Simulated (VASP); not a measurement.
A run of VASP 6.6.1 is set up as follows.

The input INCAR:

```
PREC = Accurate ; ENCUT = 500
EDIFF = 1E-6 ; ISMEAR = 0
SIGMA = 0.02 ; LREAL = False
LASPH = True ; NELM = 120
ALGO = Normal ; ISIF = 2
LWAVE = False ; LCHARG = True
GGA = PE ; LELF = True
LVHAR = True ; NBANDS = 16
GGA_COMPAT = False
```

The input KPOINTS:

```
regular mesh
0
Gamma
  10 10 10
```

File POSCAR:

```
InP
1.0
    0.0000000000      3.0666346699      3.0666346699
    3.0666346699      0.0000000000      3.0666346699
    3.0666346699      3.0666346699      0.0000000000
In P
1 1
Direct
    0.0000000000      0.0000000000      0.0000000000
    0.2500000000      0.2500000000      0.2500000000
```

Potentials or basis: VASP PAW PBE potentials, release 64 (In_d, P).

The run is started by

```console
$ cat potpaw_PBE.64/In_d/POTCAR potpaw_PBE.64/P/POTCAR > POTCAR
$ mpirun -np 1 vasp_std > vasp.out
```

Problem. Predict the band gap on the k mesh.

Solution. Zero (filled and empty bands touch).

Problem. Predict the pressure.

Solution. -4.2 GPa.

Caveat: the cell stands under tension; semilocal functionals underestimate gaps, and a narrow one can read as zero; spin-orbit coupling is left out, which moves the levels of the heavy elements.

The PBE single point behind this (2 atoms in its input) took 41 s on one MPI rank of Intel Xeon 8481C. The host was shared, so the time is rough.
